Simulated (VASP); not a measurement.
# Na2CoS4 (Cmcm) in VASP: single point with PBEsol

Aim: the single point of Na2CoS4 with PBEsol.

Everything below comes from runs of VASP 6.6.1. Logs are shortened: lines on timing, memory, paths and dates and some standing lists are left out, and cuts for length are marked.

### Step 1. The cell of the first run

It takes space group Cmcm (No. 63, orthorhombic). The conventional cell has a = 6.768 Å, b = 10.682 Å, c = 8.250 Å, α = 90.00°, β = 90.00°, γ = 90.00°. Within 3.6 Å of Na (site symmetry m2m) lie 6 S at 2.67 to 3.41 Å and 1 Co at 3.57 Å. Na (site symmetry 2/m) has 6 S at 2.73 to 2.79 Å within 3.6 Å. Within 2.5 Å of S (site symmetry m) lie 1 Co at 1.91 Å. Within 2.5 Å of S (site symmetry m) lie 1 Co at 1.89 Å. Co (site symmetry m2m) has 4 S at 1.89 to 1.91 Å within 2.5 Å.

### Step 2. Single point, PBEsol

The input, INCAR:

```
PREC = Accurate ; ENCUT = 520
EDIFF = 1E-6 ; ISMEAR = 1
SIGMA = 0.0767 ; LREAL = F
LASPH = T ; NELM = 100
ALGO = Fast ; ISIF = 2
LWAVE = F ; LCHARG = F
GGA = PS ; NBANDS = 60
```

The input, KPOINTS:

```
Automatic mesh
0
Gamma
  5 5 3
```

The input, POSCAR:

```
Na2CoS4
1.0
    3.3842326600      5.3407600600      0.0000000000
    3.3842326600     -5.3407600600      0.0000000000
    0.0000000000      0.0000000000     -8.2498602800
Na S Co
4 8 2
Direct
    0.1882000000      0.8118000000      0.7500000000
    0.8118000000      0.1882000000      0.2500000000
    0.5000000000      0.5000000000      0.0000000000
    0.5000000000      0.5000000000      0.5000000000
    0.7275800000      0.8124400000      0.7500000000
    0.2724200000      0.1875600000      0.2500000000
    0.8124400000      0.7275800000      0.2500000000
    0.1875600000      0.2724200000      0.7500000000
    0.2492900000      0.7507100000      0.4359800000
    0.7507100000      0.2492900000      0.9359800000
    0.7507100000      0.2492900000      0.5640200000
    0.2492900000      0.7507100000      0.0640200000
    0.8536100000      0.1463900000      0.7500000000
    0.1463900000      0.8536100000      0.2500000000
```

Potentials or basis: VASP PAW PBE potentials, release 64 (Na_pv, S, Co).

Launch:

```sh
> cat potpaw_PBE.64/Na_pv/POTCAR potpaw_PBE.64/S/POTCAR potpaw_PBE.64/Co/POTCAR > POTCAR
> mpirun -np 1 vasp_std > vasp.out
```

OUTCAR:

```text
PREC = Accurate
   ENCUT = 520
   EDIFF = 1E-6
   ISMEAR = 1
   LREAL = F
   LASPH = T
   NELM = 100
   ISIF = 2
   GGA = PS

 ion  position               nearest neighbor table
   1  0.188  0.812  0.750-   9 2.67  12 2.67
   2  0.812  0.188  0.250-  10 2.67  11 2.67
   3  0.500  0.500  0.000-  10 2.73  12 2.73   7 2.79   8 2.79   5 2.79   6 2.79
   4  0.500  0.500  0.500-   9 2.73  11 2.73   7 2.79   8 2.79   5 2.79   6 2.79
   5  0.728  0.812  0.750-  13 1.91   4 2.79   3 2.79
   6  0.272  0.188  0.250-  14 1.91   4 2.79   3 2.79
   7  0.812  0.728  0.250-  14 1.91   4 2.79   3 2.79
   8  0.188  0.272  0.750-  13 1.91   4 2.79   3 2.79
   9  0.249  0.751  0.436-  14 1.89   1 2.67   4 2.73
  10  0.751  0.249  0.936-  13 1.89   2 2.67   3 2.73
  11  0.751  0.249  0.564-  13 1.89   2 2.67   4 2.73
  12  0.249  0.751  0.064-  14 1.89   1 2.67   3 2.73
  13  0.854  0.146  0.750-  10 1.89  11 1.89   5 1.91   8 1.91
  14  0.146  0.854  0.250-   9 1.89  12 1.89   6 1.91   7 1.91

  LATTYP: Found a base centered orthorhombic cell.
 ALAT       =     6.7684653200
 B/A-ratio  =     1.5781302873
 C/A-ratio  =     1.2188671863

  Lattice vectors:

 A1 = (   3.3842326600,   5.3407600600,   0.0000000000)
 A2 = (   3.3842326600,  -5.3407600600,   0.0000000000)
 A3 = (   0.0000000000,   0.0000000000,  -8.2498602800)

Analysis of symmetry for initial positions (statically):
=====================================================================
 Subroutine PRICEL returns:
 Original cell was already a primitive cell.

 Routine SETGRP: Setting up the symmetry group for a
 base centered orthorhombic supercell.

 Subroutine GETGRP returns: Found  8 space group operations
 (whereof  4 operations were pure point group operations)
 out of a pool of  8 trial point group operations.

The static configuration has the point symmetry C_2h.
 The point group associated with its full space group is D_2h.

Analysis of symmetry for dynamics (positions and initial velocities):
=====================================================================
 Subroutine PRICEL returns:
 Original cell was already a primitive cell.

 Routine SETGRP: Setting up the symmetry group for a
 base centered orthorhombic supercell.

 Subroutine GETGRP returns: Found  8 space group operations
 (whereof  4 operations were pure point group operations)
 out of a pool of  8 trial point group operations.

The dynamic configuration has the point symmetry C_2h.
 The point group associated with its full space group is D_2h.

 Subroutine INISYM returns: Found  8 space group operations
 (whereof  4 operations are pure point group operations),
 and found     1 'primitive' translations

----------------------------------------------------------------------------------------

                                     Primitive cell

  volume of cell :     298.2221

  direct lattice vectors                    reciprocal lattice vectors
     3.384232660  5.340760060  0.000000000     0.147743979  0.093619634  0.000000000
     3.384232660 -5.340760060  0.000000000     0.147743979 -0.093619634  0.000000000
     0.000000000  0.000000000 -8.249860280     0.000000000  0.000000000 -0.121214174

  length of vectors
     6.322716878  6.322716878  8.249860280     0.174908317  0.174908317  0.121214174

  position of ions in fractional coordinates (direct lattice)
     0.188200000  0.811800000  0.750000000
     0.811800000  0.188200000  0.250000000
     0.500000000  0.500000000  0.000000000
     0.500000000  0.500000000  0.500000000
     0.727580000  0.812440000  0.750000000
     0.272420000  0.187560000  0.250000000
     0.812440000  0.727580000  0.250000000
     0.187560000  0.272420000  0.750000000
     0.249290000  0.750710000  0.435980000
     0.750710000  0.249290000  0.935980000
     0.750710000  0.249290000  0.564020000
     0.249290000  0.750710000  0.064020000
     0.853610000  0.146390000  0.750000000
     0.146390000  0.853610000  0.250000000

  ion indices of the primitive-cell ions
   primitive index   ion index
                 1           1
                 2           2
                 3           3
                 4           4
                 5           5
                 6           6
                 7           7
                 8           8
                 9           9
                10          10
                11          11
                12          12
                13          13
                14          14

----------------------------------------------------------------------------------------

 KPOINTS: Automatic mesh

Automatic generation of k-mesh.
 Grid dimensions read from file:
 generate k-points for:    5    5    3

 Generating k-lattice:

  Cartesian coordinates                     Fractional coordinates (reciprocal lattice)
     0.029548796  0.018723927  0.000000000     0.200000000  0.000000000  0.000000000
     0.029548796 -0.018723927  0.000000000     0.000000000  0.200000000  0.000000000
     0.000000000  0.000000000 -0.040404725     0.000000000  0.000000000  0.333333333

  Length of vectors
     0.034981663  0.034981663  0.040404725

  Shift w.r.t. Gamma in fractional coordinates (k-lattice)
     0.000000000  0.000000000  0.000000000

 Subroutine IBZKPT returns following result:
 ===========================================

 Found     18 irreducible k-points:

 Following reciprocal coordinates:
            Coordinates               Weight
  0.000000  0.000000  0.000000      1.000000
  0.200000  0.000000  0.000000      4.000000
  0.400000  0.000000  0.000000      4.000000
  0.200000  0.200000  0.000000      2.000000
  0.400000  0.200000  0.000000      4.000000
 -0.400000  0.200000  0.000000      4.000000
[... 10 lines left out ...]
  0.400000  0.400000  0.333333      4.000000
 -0.400000  0.400000  0.333333      4.000000
   k-points           NKPTS =     18   k-points in BZ     NKDIM =     18   number of bands    NBANDS=     60
   number of dos      NEDOS =    301   number of ions     NIONS =     14
   total plane-waves  NPLWV = 147456
   dimension x,y,z NGX =    48 NGY =   48 NGZ =   64
   dimension x,y,z NGXF=    96 NGYF=   96 NGZF=  128
   ions per type =               4   8   2
   NGX,Y,Z   is equivalent  to a cutoff of  12.62, 12.62, 12.90 a.u.
   NGXF,Y,Z  is equivalent  to a cutoff of  25.24, 25.24, 25.79 a.u.
 SYSTEM =  unknown system
   PREC   = accura    normal or accurate (medium, high low for compatibility)
   ISTART =      0    job   : 0-new  1-cont  2-samecut
   ICHARG =      2    charge: 1-file 2-atom 10-const
   ISPIN  =      1    spin polarized calculation?
   LNONCOLLINEAR =      F non collinear calculations
   LSORBIT =      F    spin-orbit coupling
   LASPH  =      T    aspherical Exc in radial PAW
   ENCUT  =  520.0 eV  38.22 Ry    6.18 a.u.  11.76 11.76 15.34*2*pi/ulx,y,z
   NELM   =    100;   NELMIN=  2; NELMDL= -5     # of ELM steps
   EDIFF  = 0.1E-05   stopping-criterion for ELM
   LREAL  =      F    real-space projection
   EDIFFG = 0.1E-04   stopping-criterion for IOM
   NSW    =      0    number of steps for IOM
   IBRION =     -1    ionic relax: 0-MD 1-quasi-New 2-CG
   NFREE  =      0    steps in history (QN), initial steepest desc. (CG)
   ISIF   =      2    stress and relaxation
   ISYM   =      2    0-nonsym 1-usesym 2-fastsym
   POTIM  = 0.5000    time-step for ionic-motion
   TEBEG  =    0.0;   TEEND  =   0.0 temperature during run
   PSTRESS=    0.0 pullay stress
   NELECT =      94.0000    total number of electrons
   NUPDOWN=      -1.0000    fix difference up-down
   EMIN   =  10.00;   EMAX   =-10.00  energy-range for DOS
   EFERMI =   0.00;   METHOD = LEGACY
   ISMEAR =     1;   SIGMA  =   0.08  broadening in eV -4-tet -1-fermi 0-gaus
   EFERMI_NEDOS =   21; number of points for ismear=-14 and -15
   IALGO  =     68    algorithm
   IMIX   =      4    mixing-type and parameters
     AMIX     =   0.40;   BMIX     =  1.00
     AMIX_MAG =   1.60;   BMIX_MAG =  1.00
  volume/ion in A,a.u.               =      21.30       143.75
  Fermi-wavevector in a.u.,A,eV,Ry     =   1.114134  2.105408 16.888843  1.241295
  Thomas-Fermi vector in A             =   2.250726
   LORBIT       =      0    0 simple, 1 ext, 2 COOP (PROOUT), +10 PAW based schemes
   GGA     = PS    functional components
   LHFCALC =     F    Hartree Fock is set to
   AEXX    =    0.0000 exact exchange contribution
   IVDW    =     0    specifies the selected vdW correction
   LEPSILON=     F    determine dielectric tensor
   LRPA    =     F    only Hartree local field effects (RPA)
 non-spin polarized calculation
 RMM-DIIS sequential band-by-band and
 Methfessel and Paxton  Order N= 1 SIGMA  =   0.08
  energy-cutoff  :      520.00
  volume of cell :      298.22
 maximum number of plane-waves:      8053
   NGX = 23   NGY = 23   NGZ = 31

 number of electron      94.0000000 magnetization

 Free energy of the ion-electron system (eV)
  ---------------------------------------------------
  ext. energy  EPLUGINS =         0.00000000
  ---------------------------------------------------
  free energy    TOTEN  =       -58.44686496 eV

  energy without entropy =      -58.44778314  energy(sigma->0) =      -58.44717102

 E-fermi :   2.3469     XC(G=0):  -8.9026

 val. band max:        2.3392747029   @ k =  -0.2000   0.2000   0.0000
 cond. band min:       2.3506078450   @ k =   0.4000   0.0000   0.0000
 fundamental gap:      0.0113331422
 Fermi energy:         2.3468930689

 k-point     1 :       0.0000    0.0000    0.0000
  band No.  band energies     occupation
      1     -20.4332      2.00000
      2     -20.4330      2.00000
      3     -20.4324      2.00000
      4     -20.4324      2.00000
      5     -20.4311      2.00000
      6     -20.4304      2.00000
[... 1105 lines left out ...]
     58       8.4934      0.00000
     59       8.9159      0.00000
 [bands above 59 left out]

------------------------ aborting loop because EDIFF is reached ----------------------------------------

  FORCE on cell =-STRESS in cart. coord.  units (eV):
  Direction    XX          YY          ZZ          XY          YZ          ZX
  --------------------------------------------------------------------------------------
  -------------------------------------------------------------------------------------
  Total       14.2546281     19.0180818     22.1973006      0.0000000      0.0000000      0.0000000
  in kB       76.5819826    102.1733008    119.2534295      0.0000000      0.0000000      0.0000000
  external PRESSURE =      99.3362376 kB  Pullay stress =       0.0000000 kB

 VOLUME and BASIS-vectors are now :
 -----------------------------------------------------------------------------
  energy-cutoff  :      520.00
  volume of cell :      298.22
      direct lattice vectors                 reciprocal lattice vectors
     3.384232660  5.340760060  0.000000000     0.147743979  0.093619634  0.000000000
     3.384232660 -5.340760060  0.000000000     0.147743979 -0.093619634  0.000000000
     0.000000000  0.000000000 -8.249860280     0.000000000  0.000000000 -0.121214174

 POSITION                                       TOTAL-FORCE (eV/Angst)
 -----------------------------------------------------------------------------------
      3.38423     -3.33050     -6.18740         0.000000     -0.148966     -0.000000
      3.38423      3.33050     -2.06247         0.000000      0.148966     -0.000000
      3.38423      0.00000      0.00000         0.000000     -0.000000     -0.000000
      3.38423      0.00000     -4.12493         0.000000     -0.000000     -0.000000
      5.21179     -0.45322     -6.18740        -2.956458      1.909471     -0.000000
      1.55668      0.45322     -2.06247         2.956458     -1.909471     -0.000000
      5.21179      0.45322     -2.06247        -2.956458     -1.909471     -0.000000
      1.55668     -0.45322     -6.18740         2.956458      1.909471     -0.000000
      3.38423     -2.67796     -3.59677         0.000000      2.155789     -2.895026
      3.38423      2.67796     -7.72170         0.000000     -2.155789     -2.895026
      3.38423      2.67796     -4.65309         0.000000     -2.155789      2.895026
      3.38423     -2.67796     -0.52816         0.000000      2.155789      2.895026
      3.38423      3.77709     -6.18740         0.000000      0.393758     -0.000000
      3.38423     -3.77709     -2.06247         0.000000     -0.393758     -0.000000
 -----------------------------------------------------------------------------------
    total drift:                                0.000000      0.000000     -0.000000

  FREE ENERGIE OF THE ION-ELECTRON SYSTEM (eV)
  ---------------------------------------------------
  free  energy   TOTEN  =       -58.4468649615 eV

  energy  without entropy=      -58.4477831386  energy(sigma->0) =      -58.44717102
```

Run time: 5.3 min. Hardware: 1 thread of Intel Xeon Platinum 8488C (Sapphire Rapids), shared host; peak memory 0.5 GiB.

What came out:

* Free energy: -58.4469 eV
* Pressure: 9.9 GPa
* Largest force: 3.610 eV/Å
* Band gap on the k mesh: zero (bands 47 and 48 overlap by 0.04 eV)

Forces in eV/Å, atoms in the order of the input:
```
Na   0.000 -0.149  0.000
Na   0.000  0.149  0.000
Na   0.000  0.000  0.000
Na   0.000  0.000  0.000
S   -2.956  1.909  0.000
S    2.956 -1.909  0.000
S   -2.956 -1.909  0.000
S    2.956  1.909  0.000
S    0.000  2.156 -2.895
S    0.000 -2.156 -2.895
S    0.000 -2.156  2.895
S    0.000  2.156  2.895
Co   0.000  0.394  0.000
Co   0.000 -0.394  0.000
```

Stress tensor (GPa, compression positive):
```
 7.66  0.00  0.00
 0.00 10.22  0.00
 0.00  0.00 11.93
```

Levels at points of the mesh, in eV from the Fermi level:
| k point | band 45 | band 46 | band 47 | band 48 | band 49 | band 50 |
| --- | --- | --- | --- | --- | --- | --- |
| (0.00, 0.00, 0.00) | -0.24 | -0.22 | 0.04 | 0.79 | 0.85 | 1.24 |

Caveat: the cell stands under pressure; the PAW data sets were made with another functional, which shifts forces and pressure a little; the run has no spin polarisation. Spin polarisation is off, so any magnetic state and its effect on volume and gap are missing.
